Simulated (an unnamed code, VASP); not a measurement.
One calculation of PbF2, two programs

INCAR

```
  PREC = Accurate
  ENCUT = 520
  EDIFF = 1E-6
  ISMEAR = 0
  SIGMA = 0.05
  LREAL = False
  LASPH = True
  NELM = 100
  ALGO = Normal
  ISIF = 2
  LWAVE = False
  LCHARG = False
  GGA = PE
  NBANDS = 52
```

Contents of KPOINTS:

```
regular mesh
0
Gamma
  9 9 1
```

POSCAR

```
PbF2
1.0
    4.2427419478      0.0000000000      0.0000000000
   -2.1213709739      3.6743223085      0.0000000000
    0.0000000000      0.0000000000     23.6604607353
F Pb
6 3
Direct
    0.0000000000      0.0000000000      0.3169845289
    0.3333333333      0.6666666667      0.3901907173
    0.6666666667      0.3333333333      0.4633969058
    0.0000000000      0.0000000000      0.5366030942
    0.3333333333      0.6666666667      0.6098092827
    0.6666666667      0.3333333333      0.6830154711
    0.6666666667      0.3333333333      0.3535876231
    0.3333333333      0.6666666667      0.5000000000
    0.0000000000      0.0000000000      0.6464123769
```

Input for the unnamed code:

```yaml
crystal:
  lattice:
    - [4.2427419478, 0.0, 0.0]
    - [-2.1213709739, 3.6743223085, 0.0]
    - [0.0, 0.0, 23.6604607353]
  atoms:
    - { symbol: F, position: [0.0, 0.0, 0.3169845289] }
    - { symbol: Pb, position: [0.6666666667, 0.3333333333, 0.3535876231] }
    - { symbol: F, position: [0.3333333333, 0.6666666667, 0.3901907173] }
    - { symbol: F, position: [0.6666666667, 0.3333333333, 0.4633969058] }
    - { symbol: Pb, position: [0.3333333333, 0.6666666667, 0.5] }
    - { symbol: F, position: [0.0, 0.0, 0.5366030942] }
    - { symbol: F, position: [0.3333333333, 0.6666666667, 0.6098092827] }
    - { symbol: Pb, position: [0.0, 0.0, 0.6464123769] }
    - { symbol: F, position: [0.6666666667, 0.3333333333, 0.6830154711] }
basis:
  ecutwfc: 420
kpoints:
  mp_grid: { grid: [9, 9, 1] }
hamiltonian:
  xc: pbe
scf:
  occupations: { method: gaussian, width: 0.05 }
output:
  forces: true
  stress: true
  eigenvalues: true
```

Alike in both runs: task single point; functional PBE; k mesh 9 × 9 × 1; occupations gaussian, width 0.05 eV; no spin polarisation.

|  | VASP | unnamed code |
| --- | --- | --- |
| version | VASP 6.6.1 | unnamed code |
| potentials or method | VASP PAW PBE potentials, release 64 (F, Pb_d), cutoff 520 eV | scalar-relativistic, plane waves, PAW |
| valence electrons in the cell | 84 | 84 |

```csv
,VASP,unnamed code,unnamed code less VASP
gap on the k mesh at the Fermi level (eV),4.27,4.27,+0.006
least direct gap on the mesh (eV),4.36,4.37,+0.006
rms of the force components (eV/Å),0.122,0.122,-0.0003
```

Neither program's run includes spin-orbit coupling.

Cost of the runs:

|  | unnamed code | VASP |
| --- | --- | --- |
| wall time | 5.4 s | not given |
| run on | 2 threads | 1 core |
| processor | Arm Neoverse V2 | Intel Xeon 6975P-C (Granite Rapids) |
| launch command | `dft run input.yaml --threads 2 --pin off --max-ram 5632MiB --backend cpu --events-out ev --progress --plain --runs-dir out` | `mpirun -np 1 vasp_std > vasp.out` |

Each time is that of a single run on a host shared with other jobs, which can slow it. A time includes anything else that the run computed. The unnamed code was a development build.
